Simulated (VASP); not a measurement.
TiCo2, 6 atoms in the cell. The typed cell holds 6 atoms: a = 4.631 Å, b = 4.631 Å, c = 4.587 Å, α = 60.31°, β = 60.31°, γ = 60.21°.  This cell differs from its parent crystal: uniaxial strain along c: -1.0 %, then relaxed in part.

```yaml
Program: VASP 6.6.1
Task: single point
Functional: PBEsol
Potentials_or_basis: VASP PAW PBE potentials, release 64 (Ti_sv, Co)
Cutoff: 520 eV
k_mesh: 10 × 10 × 10
Occupations: gaussian, width 0.1 eV
Spin: no spin polarisation
Dipole_correction: no
Further_INCAR_settings: ALGO = Fast; EDIFF = 1e-06; NBANDS = 39
```

Potentials or basis: VASP PAW PBE potentials, release 64 (Ti_sv, Co).

Run with:

```bash
$ cat potpaw_PBE.64/Ti_sv/POTCAR potpaw_PBE.64/Co/POTCAR > POTCAR
$ mpirun -np 1 vasp_std > vasp.out
```

Hardware: 1 thread of Intel(R) Xeon(R) 6975P-C (Granite Rapids) (shared host).

Question: Estimate the wall time of this run.

Answer: It took 18 min on 1 thread of Intel(R) Xeon(R) 6975P-C (Granite Rapids) (shared host), peak memory 0.69 GiB. Counts: scf iterations 40, k points 282.
